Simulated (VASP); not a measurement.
# MgF2 (Pa-3) in VASP: notebook, part 2 of 3

VASP 6.6.1. The steps go on from the part before.

**3. Single point, PBE**

This run uses another cell than the first one, of 10.49 Å³/atom.

INCAR

```
SYSTEM = MgF2
  PREC = Accurate
  ENCUT = 600
  EDIFF = 1E-6
  ISMEAR = 0
  SIGMA = 0.1
  LREAL = .FALSE.
  LASPH = .TRUE.
  NELM = 120
  ALGO = Normal
  ISIF = 2
  LWAVE = .FALSE.
  LCHARG = .FALSE.
  GGA = PE
  NBANDS = 60
  GGA_COMPAT = .FALSE.
```

KPOINTS

```
Automatic mesh
0
G
  4 4 4
  0 0 0
```

POSCAR

```
MgF2
1.0
    5.0123390000      0.0000000000      0.0000000000
    0.0000000000      5.0123390000      0.0000000000
    0.0000000000      0.0000000000      5.0123390000
Mg F
4 8
Direct
    0.0000000000      0.5000000000      0.5000000000
    0.5000000000      0.5000000000      0.0000000000
    0.5000000000      0.0000000000      0.5000000000
    0.0000000000      0.0000000000      0.0000000000
    0.3399270000      0.1600730000      0.8399270000
    0.1600730000      0.8399270000      0.3399270000
    0.8399270000      0.3399270000      0.1600730000
    0.6600730000      0.6600730000      0.6600730000
    0.3399270000      0.3399270000      0.3399270000
    0.1600730000      0.6600730000      0.8399270000
    0.8399270000      0.1600730000      0.6600730000
    0.6600730000      0.8399270000      0.1600730000
```

Potentials or basis: VASP PAW PBE potentials, release 64 (Mg_sv, F).

Started as:

```bash
> cat potpaw_PBE.64/Mg_sv/POTCAR potpaw_PBE.64/F/POTCAR > POTCAR
> mpirun -np 1 vasp_std > vasp.out
```

OUTCAR:

```text
SYSTEM = MgF2
   PREC = Accurate
   ENCUT = 600
   EDIFF = 1E-6
   ISMEAR = 0
   LREAL = .FALSE.
   LASPH = .TRUE.
   NELM = 120
   ISIF = 2
   GGA = PE

 ion  position               nearest neighbor table
   1  0.000  0.500  0.500-   7 2.05  10 2.05   8 2.05   9 2.05   6 2.05  11 2.05
   2  0.500  0.500  0.000-   8 2.05   9 2.05   5 2.05   7 2.05  10 2.05  12 2.05
   3  0.500  0.000  0.500-   5 2.05  12 2.05   8 2.05   9 2.05  11 2.05   6 2.05
   4  0.000  0.000  0.000-   6 2.05  11 2.05   7 2.05  10 2.05   5 2.05  12 2.05
   5  0.340  0.160  0.840-   3 2.05   2 2.05   4 2.05
   6  0.160  0.840  0.340-   4 2.05   3 2.05   1 2.05
   7  0.840  0.340  0.160-   1 2.05   2 2.05   4 2.05
   8  0.660  0.660  0.660-   2 2.05   1 2.05   3 2.05
   9  0.340  0.340  0.340-   2 2.05   1 2.05   3 2.05
  10  0.160  0.660  0.840-   1 2.05   2 2.05   4 2.05
  11  0.840  0.160  0.660-   4 2.05   3 2.05   1 2.05
  12  0.660  0.840  0.160-   3 2.05   2 2.05   4 2.05

  LATTYP: Found a simple cubic cell.
 ALAT       =     5.0123390000

  Lattice vectors:

 A1 = (   5.0123390000,   0.0000000000,   0.0000000000)
 A2 = (   0.0000000000,   5.0123390000,   0.0000000000)
 A3 = (   0.0000000000,   0.0000000000,   5.0123390000)

Analysis of symmetry for initial positions (statically):
=====================================================================
 Subroutine PRICEL returns:
 Original cell was already a primitive cell.

 Routine SETGRP: Setting up the symmetry group for a
 simple cubic supercell.

 Subroutine GETGRP returns: Found 24 space group operations
 (whereof  6 operations were pure point group operations)
 out of a pool of 48 trial point group operations.

The static configuration has the point symmetry S_6 .
 The point group associated with its full space group is T_h .

Analysis of symmetry for dynamics (positions and initial velocities):
=====================================================================
 Subroutine PRICEL returns:
 Original cell was already a primitive cell.

 Routine SETGRP: Setting up the symmetry group for a
 simple cubic supercell.

 Subroutine GETGRP returns: Found 24 space group operations
 (whereof  6 operations were pure point group operations)
 out of a pool of 48 trial point group operations.

The dynamic configuration has the point symmetry S_6 .
 The point group associated with its full space group is T_h .

 Subroutine INISYM returns: Found 24 space group operations
 (whereof  6 operations are pure point group operations),
 and found     1 'primitive' translations

----------------------------------------------------------------------------------------

                                     Primitive cell

  volume of cell :     125.9277

  direct lattice vectors                    reciprocal lattice vectors
     5.012339000  0.000000000  0.000000000     0.199507655  0.000000000  0.000000000
     0.000000000  5.012339000  0.000000000     0.000000000  0.199507655  0.000000000
     0.000000000  0.000000000  5.012339000     0.000000000  0.000000000  0.199507655

  length of vectors
[... 69 lines left out ...]
  0.500000  0.500000  0.500000      1.000000
   k-points           NKPTS =     11   k-points in BZ     NKDIM =     11   number of bands    NBANDS=     60
   number of dos      NEDOS =    301   number of ions     NIONS =     12
   total plane-waves  NPLWV =  64000
   dimension x,y,z NGX =    40 NGY =   40 NGZ =   40
   dimension x,y,z NGXF=    80 NGYF=   80 NGZF=   80
   ions per type =               4   8
   NGX,Y,Z   is equivalent  to a cutoff of  13.27, 13.27, 13.27 a.u.
   NGXF,Y,Z  is equivalent  to a cutoff of  26.53, 26.53, 26.53 a.u.
 SYSTEM =  MgF2
   PREC   = accura    normal or accurate (medium, high low for compatibility)
   ISTART =      0    job   : 0-new  1-cont  2-samecut
   ICHARG =      2    charge: 1-file 2-atom 10-const
   ISPIN  =      1    spin polarized calculation?
   LNONCOLLINEAR =      F non collinear calculations
   LSORBIT =      F    spin-orbit coupling
   LASPH  =      T    aspherical Exc in radial PAW
   ENCUT  =  600.0 eV  44.10 Ry    6.64 a.u.  10.01 10.01 10.01*2*pi/ulx,y,z
   NELM   =    120;   NELMIN=  2; NELMDL= -5     # of ELM steps
   EDIFF  = 0.1E-05   stopping-criterion for ELM
   LREAL  =      F    real-space projection
   EDIFFG = 0.1E-04   stopping-criterion for IOM
   NSW    =      0    number of steps for IOM
   IBRION =     -1    ionic relax: 0-MD 1-quasi-New 2-CG
   NFREE  =      0    steps in history (QN), initial steepest desc. (CG)
   ISIF   =      2    stress and relaxation
   ISYM   =      2    0-nonsym 1-usesym 2-fastsym
   POTIM  = 0.5000    time-step for ionic-motion
   TEBEG  =    0.0;   TEEND  =   0.0 temperature during run
   PSTRESS=    0.0 pullay stress
   NELECT =      96.0000    total number of electrons
   NUPDOWN=      -1.0000    fix difference up-down
   EMIN   =  10.00;   EMAX   =-10.00  energy-range for DOS
   EFERMI =   0.00;   METHOD = LEGACY
   ISMEAR =     0;   SIGMA  =   0.10  broadening in eV -4-tet -1-fermi 0-gaus
   EFERMI_NEDOS =   21; number of points for ismear=-14 and -15
   IALGO  =     38    algorithm
   IMIX   =      4    mixing-type and parameters
     AMIX     =   0.40;   BMIX     =  1.00
     AMIX_MAG =   1.60;   BMIX_MAG =  1.00
  volume/ion in A,a.u.               =      10.49        70.82
  Fermi-wavevector in a.u.,A,eV,Ry     =   1.495517  2.826118 30.430414  2.236572
  Thomas-Fermi vector in A             =   2.607652
   LORBIT       =      0    0 simple, 1 ext, 2 COOP (PROOUT), +10 PAW based schemes
   GGA     = PE    functional components
   LHFCALC =     F    Hartree Fock is set to
   AEXX    =    0.0000 exact exchange contribution
   IVDW    =     0    specifies the selected vdW correction
   LEPSILON=     F    determine dielectric tensor
   LRPA    =     F    only Hartree local field effects (RPA)
 non-spin polarized calculation
 Gauss-broadening in eV      SIGMA  =   0.10
  energy-cutoff  :      600.00
  volume of cell :      125.93
 maximum number of plane-waves:      4224
   NGX = 21   NGY = 21   NGZ = 21

 number of electron      95.9999914 magnetization

 Free energy of the ion-electron system (eV)
  ---------------------------------------------------
  ext. energy  EPLUGINS =         0.00000000
  ---------------------------------------------------
  free energy    TOTEN  =       -62.24633248 eV

  energy without entropy =      -62.24633248  energy(sigma->0) =      -62.24633248

 E-fermi :  -0.1764     XC(G=0): -10.2100

 val. band max:       -0.8798235223   @ k =   0.0000   0.0000   0.0000
 cond. band min:       5.8423380855   @ k =   0.0000   0.0000   0.0000
 fundamental gap:      6.7221616079
 Fermi energy:        -0.1763838920

 k-point     1 :       0.0000    0.0000    0.0000
  band No.  band energies     occupation
      1     -72.0868      2.00000
      2     -72.0854      2.00000
      3     -72.0854      2.00000
      4     -72.0854      2.00000
      5     -38.8882      2.00000
      6     -38.8851      2.00000
[... 682 lines left out ...]
     59      14.8884      0.00000
     60      14.8884      0.00000

------------------------ aborting loop because EDIFF is reached ----------------------------------------

  FORCE on cell =-STRESS in cart. coord.  units (eV):
  Direction    XX          YY          ZZ          XY          YZ          ZX
  --------------------------------------------------------------------------------------
  -------------------------------------------------------------------------------------
  Total       -0.1203614     -0.1203614     -0.1203614     -0.0000000      0.0000000      0.0000000
  in kB       -1.5313568     -1.5313568     -1.5313568     -0.0000000      0.0000000      0.0000000
  external PRESSURE =      -1.5313568 kB  Pullay stress =       0.0000000 kB

 VOLUME and BASIS-vectors are now :
 -----------------------------------------------------------------------------
  energy-cutoff  :      600.00
  volume of cell :      125.93
      direct lattice vectors                 reciprocal lattice vectors
     5.012339000  0.000000000  0.000000000     0.199507655  0.000000000  0.000000000
     0.000000000  5.012339000  0.000000000     0.000000000  0.199507655  0.000000000
     0.000000000  0.000000000  5.012339000     0.000000000  0.000000000  0.199507655

 POSITION                                       TOTAL-FORCE (eV/Angst)
 -----------------------------------------------------------------------------------
      0.00000      2.50617      2.50617         0.000000      0.000000     -0.000000
      2.50617      2.50617      0.00000         0.000000      0.000000     -0.000000
      2.50617      0.00000      2.50617         0.000000      0.000000     -0.000000
      0.00000      0.00000      0.00000         0.000000      0.000000     -0.000000
      1.70383      0.80234      4.21000         0.000141     -0.000141      0.000141
      0.80234      4.21000      1.70383        -0.000141      0.000141      0.000141
      4.21000      1.70383      0.80234         0.000141      0.000141     -0.000141
      3.30851      3.30851      3.30851        -0.000141     -0.000141     -0.000141
      1.70383      1.70383      1.70383         0.000141      0.000141      0.000141
      0.80234      3.30851      4.21000        -0.000141     -0.000141      0.000141
      4.21000      0.80234      3.30851         0.000141     -0.000141     -0.000141
      3.30851      4.21000      0.80234        -0.000141      0.000141     -0.000141
 -----------------------------------------------------------------------------------
    total drift:                                0.000000      0.000000     -0.000000

  FREE ENERGIE OF THE ION-ELECTRON SYSTEM (eV)
  ---------------------------------------------------
  free  energy   TOTEN  =       -62.2463324834 eV

  energy  without entropy=      -62.2463324834  energy(sigma->0) =      -62.24633248
```

Wall time 47 s (1 thread of Intel Xeon 6975P-C (Granite Rapids), shared host); peak memory 0.27 GiB.

What came out:

```
Free energy            : -62.2463 eV
Pressure               : -0.2 GPa
Band gap on the k mesh : 6.72 eV
```

Caveat: the cutoff is under 1.25 times the usual one of these potentials, so pressure, stress and relaxed cells hold a basis-set (Pulay) error.

**4. Single point, PBE**

This run uses another cell than the first one, of 10.49 Å³/atom.

INCAR: that of step 3 with these lines changed.

```diff
@@ -2,3 +2,3 @@
   PREC = Accurate
-  ENCUT = 600
+  ENCUT = 750
   EDIFF = 1E-6
```

KPOINTS is that of step 3.

POSCAR is that of step 3.

Started as:

```bash
> cat potpaw_PBE.64/Mg_sv/POTCAR potpaw_PBE.64/F/POTCAR > POTCAR
> mpirun -np 1 vasp_std > vasp.out
```

Run time: 98 s. Hardware: 1 thread of Intel Xeon 6975P-C (Granite Rapids), shared host; peak memory 0.36 GiB.

Results (log left out):

```yaml
Free_energy: -62.2075 eV
Pressure: -0.3 GPa
Band_gap_on_the_k_mesh: 6.72 eV
```

Levels at points of the mesh, in eV from the valence-band top:
```csv
k point,band 44,band 45,band 46,band 47,band 48,band 49,band 50,band 51,band 52,band 53
"(0.00, 0.00, 0.00)",-0.81,-0.26,0.00,0.00,0.00,6.72,12.38,12.38,12.38,13.16
"(0.50, 0.00, 0.00)",-0.65,-0.28,-0.28,-0.06,-0.06,8.96,8.96,12.69,12.69,13.44
"(0.50, 0.50, 0.00)",-0.83,-0.26,-0.26,-0.26,-0.26,10.50,10.50,10.50,10.50,13.41
"(0.50, 0.50, 0.50)",-0.90,-0.47,-0.47,-0.47,-0.47,11.64,11.64,11.64,11.64,11.71
```

[end of part 2 of 3]
